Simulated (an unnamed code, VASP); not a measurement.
**Two plane-wave programs on MnSb**

```
Sb Mn
1.0
     4.09391    0.00000    0.00000
    -2.04696    3.54543    0.00000
     0.00000    0.00000    5.70188
Sb Mn
2 2
Cartesian
  2.0470 1.1818 4.2764
  0.0000 2.3636 1.4255
  0.0000 0.0000 2.8509
  0.0000 0.0000 0.0000
```

Alike in both runs: task single point; functional PBEsol; k mesh 7 × 7 × 5; occupations fermi-dirac, width 0.05 eV; collinear spin.

```csv
,VASP,unnamed code
version,VASP 6.6.1,unnamed code
potentials or method,"VASP PAW PBE potentials, release 64 (Sb, Mn_pv)",unnamed-code PAW
plane-wave cutoff (eV),520,420
valence electrons in the cell,36,60
```

|  | VASP | unnamed code | unnamed code less VASP |
| --- | --- | --- | --- |
| gap on the k mesh at the Fermi level (eV) | none | none | - |
| pressure (GPa) | -5.4 | -5.4 | -0.06 |
| traceless stress, the component that is largest in VASP (GPa) | -0.92 | -0.91 | +0.006 |
| net moment per atom (μB) | 1.61 | 1.61 | +0.003 |
| size of the moment on the site where the two differ most (μB) | 3.26 | 3.28 | +0.023 |

VASP's potentials were made for PBE, not for PBEsol. Site moments also hang on the region over which each program counts them. A gap of «none» marks a metal or a gap that the smearing closes. VASP's potentials hold 36 valence electrons a cell and the unnamed code's 60, so a difference there can come from the potentials and not from the codes.

Neither program's run includes spin-orbit coupling.

How long it took:

|  | VASP | unnamed code |
| --- | --- | --- |
| wall time | not given | 8.5 s |
| run on | 1 core | 2 threads |
| processor | virtual AMD Turin | Arm Neoverse V1 |
| launch command | `mpirun -np 1 vasp_std > vasp.out` | `dft run input.yaml --threads 2 --pin off --max-ram 5632MiB --backend cpu --events-out ev --progress --plain --runs-dir out` |

Each time is that of a single run on a shared host, so it is rough. A time includes anything else that the run computed. The unnamed code was a development build. These times show the scale of the cost.
